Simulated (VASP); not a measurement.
# MgO in VASP: a series of runs

Runs on MgO. Level: PBE+D3(BJ). Tasks: single point.

Program: VASP 6.6.1. These are calculated values, not measurements. Logs are shortened: lines on timing, memory, paths and dates and some standing lists are left out, and cuts for length are marked.

## (1) The cell of the first run

The cell holds a slab with vacuum, 4 atoms: a = 3.295 Å, b = 3.295 Å, c = 17.500 Å, α = 90.00°, β = 90.00°, γ = 120.00°.

## (2) Single point, PBE+D3(BJ) (layers slid over each other)

INCAR

```
PREC = Accurate ; ENCUT = 520
EDIFF = 1E-6 ; ISMEAR = 0
SIGMA = 0.05 ; LREAL = False
LASPH = True ; NELM = 120
ALGO = Normal ; ISIF = 2
LWAVE = False ; LCHARG = False
LDIPOL = True ; IDIPOL = 3
DIPOL = 0.5 0.5 0.380 ; GGA = PE
IVDW = 12 ; NBANDS = 16
GGA_COMPAT = False ; NELMDL = -8
```

KPOINTS

```
Automatic mesh
0
Gamma
  9 9 1
```

POSCAR

```
MgO
1.0
    3.2945171183      0.0000000000      0.0000000000
   -1.6472585592      2.8531355176      0.0000000000
    0.0000000000      0.0000000000     17.5000000000
Mg O
2 2
Direct
    0.3333333333      0.6666666667      0.2571428571
    0.4444444444      0.5555555556      0.5028571429
    0.6666666667      0.3333333333      0.2571428571
    0.1111111111      0.8888888889      0.5028571429
```

Potentials or basis: VASP PAW PBE potentials, release 64 (Mg, O).

Command:

```
> cat potpaw_PBE.64/Mg/POTCAR potpaw_PBE.64/O/POTCAR > POTCAR
> mpirun -np 1 vasp_std > vasp.out
```

OUTCAR:

```text
PREC = Accurate
   ENCUT = 520
   EDIFF = 1E-6
   ISMEAR = 0
   LREAL = False
   LASPH = True
   NELM = 120
   ISIF = 2
   GGA = PE
   IVDW = 12
   NELMDL = -8
 IVDW          = 12

 ion  position               nearest neighbor table
   1  0.333  0.667  0.257-   3 1.90   3 1.90   3 1.90
   2  0.444  0.556  0.503-   4 1.90   4 1.90   4 1.90
   3  0.667  0.333  0.257-   1 1.90   1 1.90   1 1.90
   4  0.111  0.889  0.503-   2 1.90   2 1.90   2 1.90

  LATTYP: Found a hexagonal cell.
 ALAT       =     3.2945171183
 C/A-ratio  =     5.3118558416

  Lattice vectors:

 A1 = (   3.2945171183,   0.0000000000,   0.0000000000)
 A2 = (  -1.6472585592,   2.8531355176,   0.0000000000)
 A3 = (   0.0000000000,   0.0000000000,  17.5000000000)

Analysis of symmetry for initial positions (statically):
=====================================================================
 Subroutine PRICEL returns:
 Original cell was already a primitive cell.

 Routine SETGRP: Setting up the symmetry group for a
 hexagonal supercell.

 Subroutine GETGRP returns: Found  4 space group operations
 (whereof  2 operations were pure point group operations)
 out of a pool of 24 trial point group operations.

The static configuration has the point symmetry C_1h.
 The point group associated with its full space group is C_2h.

Analysis of symmetry for dynamics (positions and initial velocities):
=====================================================================
 Subroutine PRICEL returns:
 Original cell was already a primitive cell.

 Routine SETGRP: Setting up the symmetry group for a
 hexagonal supercell.

 Subroutine GETGRP returns: Found  4 space group operations
 (whereof  2 operations were pure point group operations)
 out of a pool of 24 trial point group operations.

The dynamic configuration has the point symmetry C_1h.
 The point group associated with its full space group is C_2h.

 Subroutine INISYM returns: Found  4 space group operations
 (whereof  2 operations are pure point group operations),
 and found     1 'primitive' translations

----------------------------------------------------------------------------------------

                                     Primitive cell

  volume of cell :     164.4948

  direct lattice vectors                    reciprocal lattice vectors
     3.294517118  0.000000000  0.000000000     0.303534620  0.175245794  0.000000000
    -1.647258559  2.853135518  0.000000000     0.000000000  0.350491589  0.000000000
     0.000000000  0.000000000 17.500000000     0.000000000  0.000000000  0.057142857

  length of vectors
     3.294517118  3.294517118 17.500000000     0.350491589  0.350491589  0.057142857

  position of ions in fractional coordinates (direct lattice)
     0.333333333  0.666666667  0.257142857
     0.444444444  0.555555556  0.502857143
     0.666666667  0.333333333  0.257142857
     0.111111111  0.888888889  0.502857143

  ion indices of the primitive-cell ions
   primitive index   ion index
                 1           1
                 2           2
                 3           3
                 4           4

----------------------------------------------------------------------------------------

 KPOINTS: Automatic mesh

Automatic generation of k-mesh.
 Grid dimensions read from file:
 generate k-points for:    9    9    1

 Generating k-lattice:

  Cartesian coordinates                     Fractional coordinates (reciprocal lattice)
     0.033726069  0.019471755  0.000000000     0.111111111 -0.000000000  0.000000000
     0.000000000  0.038943510  0.000000000     0.000000000  0.111111111  0.000000000
     0.000000000  0.000000000  0.057142857     0.000000000  0.000000000  1.000000000

  Length of vectors
     0.038943510  0.038943510  0.057142857

  Shift w.r.t. Gamma in fractional coordinates (k-lattice)
     0.000000000  0.000000000  0.000000000

 Subroutine IBZKPT returns following result:
 ===========================================

 Found     25 irreducible k-points:

 Following reciprocal coordinates:
            Coordinates               Weight
  0.000000  0.000000  0.000000      1.000000
  0.111111 -0.000000  0.000000      4.000000
 -0.111111  0.111111  0.000000      2.000000
  0.222222 -0.000000  0.000000      4.000000
 -0.222222  0.222222  0.000000      2.000000
  0.333333 -0.000000  0.000000      4.000000
[... 16 lines left out ...]
 -0.222222 -0.444444  0.000000      4.000000
  0.444444  0.333333  0.000000      4.000000
   k-points           NKPTS =     25   k-points in BZ     NKDIM =     25   number of bands    NBANDS=     16
   number of dos      NEDOS =    301   number of ions     NIONS =      4
   total plane-waves  NPLWV = 109760
   dimension x,y,z NGX =    28 NGY =   28 NGZ =  140
   dimension x,y,z NGXF=    56 NGYF=   56 NGZF=  280
   ions per type =               2   2
   NGX,Y,Z   is equivalent  to a cutoff of  14.13, 14.13, 13.30 a.u.
   NGXF,Y,Z  is equivalent  to a cutoff of  28.26, 28.26, 26.60 a.u.
 SYSTEM =  unknown system
   PREC   = accura    normal or accurate (medium, high low for compatibility)
   ISTART =      0    job   : 0-new  1-cont  2-samecut
   ICHARG =      2    charge: 1-file 2-atom 10-const
   ISPIN  =      1    spin polarized calculation?
   LNONCOLLINEAR =      F non collinear calculations
   LSORBIT =      F    spin-orbit coupling
   LASPH  =      T    aspherical Exc in radial PAW
   ENCUT  =  520.0 eV  38.22 Ry    6.18 a.u.   6.13  6.13 32.54*2*pi/ulx,y,z
   NELM   =    120;   NELMIN=  2; NELMDL= -8     # of ELM steps
   EDIFF  = 0.1E-05   stopping-criterion for ELM
   LREAL  =      F    real-space projection
   EDIFFG = 0.1E-04   stopping-criterion for IOM
   NSW    =      0    number of steps for IOM
   IBRION =     -1    ionic relax: 0-MD 1-quasi-New 2-CG
   NFREE  =      0    steps in history (QN), initial steepest desc. (CG)
   ISIF   =      2    stress and relaxation
   ISYM   =      2    0-nonsym 1-usesym 2-fastsym
   POTIM  = 0.5000    time-step for ionic-motion
   TEBEG  =    0.0;   TEEND  =   0.0 temperature during run
   PSTRESS=    0.0 pullay stress
   NELECT =      16.0000    total number of electrons
   NUPDOWN=      -1.0000    fix difference up-down
   EMIN   =  10.00;   EMAX   =-10.00  energy-range for DOS
   EFERMI =   0.00;   METHOD = LEGACY
   ISMEAR =     0;   SIGMA  =   0.05  broadening in eV -4-tet -1-fermi 0-gaus
   EFERMI_NEDOS =   21; number of points for ismear=-14 and -15
   IALGO  =     38    algorithm
   IMIX   =      4    mixing-type and parameters
     AMIX     =   0.40;   BMIX     =  1.00
     AMIX_MAG =   1.60;   BMIX_MAG =  1.00
  volume/ion in A,a.u.               =      41.12       277.52
  Fermi-wavevector in a.u.,A,eV,Ry     =   0.752889  1.422753  7.712344  0.566841
  Thomas-Fermi vector in A             =   1.850203
   LORBIT       =      0    0 simple, 1 ext, 2 COOP (PROOUT), +10 PAW based schemes
   GGA     = PE    functional components
   LHFCALC =     F    Hartree Fock is set to
   AEXX    =    0.0000 exact exchange contribution
   IVDW    =    12    specifies the selected vdW correction
   LEPSILON=     F    determine dielectric tensor
   LRPA    =     F    only Hartree local field effects (RPA)
 non-spin polarized calculation
 Gauss-broadening in eV      SIGMA  =   0.05
  energy-cutoff  :      520.00
  volume of cell :      164.49
 maximum number of plane-waves:      4470
 NGX is ok and might be reduce to    28
   NGX = 13   NGY = 13   NGZ = 65

 dipolmoment           0.000000      0.000000     -0.000002 electrons x Angstroem

 number of electron      15.9999997 magnetization

 dipolmoment           0.000000      0.000000      0.000001 electrons x Angstroem

 Free energy of the ion-electron system (eV)
  ---------------------------------------------------
  ext. energy  EPLUGINS =         0.00000000
  ---------------------------------------------------
  free energy    TOTEN  =       -21.97058267 eV

  energy without entropy =      -21.97058267  energy(sigma->0) =      -21.97058267

 E-fermi :  -3.3996     XC(G=0):  -3.8562

 val. band max:       -3.6446567619   @ k =   0.3333   0.3333   0.0000
 cond. band min:      -0.6489102667   @ k =   0.0000   0.0000   0.0000
 fundamental gap:      2.9957464952
 Fermi energy:        -3.3996412013

 k-point     1 :       0.0000    0.0000    0.0000
  band No.  band energies     occupation
      1     -19.0150      2.00000
      2     -19.0053      2.00000
      3      -4.8191      2.00000
      4      -4.4352      2.00000
      5      -3.9906      2.00000
      6      -3.9904      2.00000
[... 8 lines left out ...]
     15       4.9054      0.00000
     16       7.6487      0.00000

 k-point     2 :       0.1111   -0.0000    0.0000
  band No.  band energies     occupation
      1     -18.9686      2.00000
      2     -18.9594      2.00000
      3      -4.7238      2.00000
      4      -4.3840      2.00000
      5      -4.3157      2.00000
      6      -4.2747      2.00000
[... 8 lines left out ...]
     15       5.1326      0.00000
     16       7.8467      0.00000

 k-point     3 :      -0.1111    0.1111    0.0000
  band No.  band energies     occupation
      1     -18.9686      2.00000
      2     -18.9593      2.00000
      3      -4.7239      2.00000
      4      -4.3810      2.00000
      5      -4.3218      2.00000
      6      -4.2746      2.00000
[... 8 lines left out ...]
     15       5.1321      0.00000
     16       7.8509      0.00000
[... 362 lines left out ...]
 k-point    23 :      -0.2222   -0.4444    0.0000
  band No.  band energies     occupation
      1     -18.5730      2.00000
      2     -18.5708      2.00000
      3      -5.6586      2.00000
      4      -5.6402      2.00000
      5      -4.8066      2.00000
      6      -4.7929      2.00000
[... 8 lines left out ...]
     15       6.4069      0.00000
     16       6.6667      0.00000

 k-point    24 :       0.4444    0.3333    0.0000
  band No.  band energies     occupation
      1     -18.5736      2.00000
      2     -18.5701      2.00000
      3      -5.6738      2.00000
      4      -5.6275      2.00000
      5      -4.8044      2.00000
      6      -4.7933      2.00000
[... 8 lines left out ...]
     15       6.5081      0.00000
     16       6.5903      0.00000

 [... further k-points ...]

------------------------ aborting loop because EDIFF is reached ----------------------------------------

 vacuum level on the upper side and lower side of the slab       (xc-potential included)        -0.014        -0.014

 Edisp (eV)   -0.40957

 E8    (eV) :    -0.1645

  FORCE on cell =-STRESS in cart. coord.  units (eV):
  Direction    XX          YY          ZZ          XY          YZ          ZX
  --------------------------------------------------------------------------------------
  -------------------------------------------------------------------------------------
  Total      -0.17541    -0.14121    -0.34749     0.02962    -0.04122     0.07140
  in kB      -1.70847    -1.37536    -3.38451     0.28848    -0.40149     0.69540
  external pressure =       -2.16 kB  Pullay stress =        0.00 kB

 VOLUME and BASIS-vectors are now :
 -----------------------------------------------------------------------------
  energy-cutoff  :      520.00
  volume of cell :      164.49
      direct lattice vectors                 reciprocal lattice vectors
     3.294517118  0.000000000  0.000000000     0.303534620  0.175245794  0.000000000
    -1.647258559  2.853135518  0.000000000     0.000000000  0.350491589  0.000000000
     0.000000000  0.000000000 17.500000000     0.000000000  0.000000000  0.057142857

 POSITION                                       TOTAL-FORCE (eV/Angst)
 -----------------------------------------------------------------------------------
     -0.00000      1.90209      4.50000        -0.012071      0.006969      0.066120
      0.54909      1.58508      8.80000         0.012071     -0.006969     -0.066120
      1.64726      0.95105      4.50000        -0.004448      0.002568      0.003109
     -1.09817      2.53612      8.80000         0.004448     -0.002568     -0.003109
 -----------------------------------------------------------------------------------
    total drift:                                0.000025     -0.000015      0.000067

  FREE ENERGIE OF THE ION-ELECTRON SYSTEM (eV)
  ---------------------------------------------------
  free  energy   TOTEN  =       -22.3801547457 eV

  energy  without entropy=      -22.3801547457  energy(sigma->0) =      -22.38015475

 vacuum level on the upper side and lower side of the slab         1.864         1.865
```

Run time: 71 s. Hardware: 1 thread of Intel Xeon 8481C, shared host; peak memory 0.34 GiB.

Results:

- Free energy: -22.3802 eV
- Largest force: 0.068 eV/Å
- Band gap on the k mesh: 3.00 eV (least direct gap 3.34 eV)
- Dispersion energy per atom: -0.102 eV

Forces in eV/Å, atoms in the order of the input:
```
Mg  -0.012  0.007  0.066
Mg   0.012 -0.007 -0.066
O   -0.004  0.003  0.003
O    0.004 -0.003 -0.003
```

Caveat: the cell differs from its parent crystal (layers slid over each other).

[end of part 1 of 2]
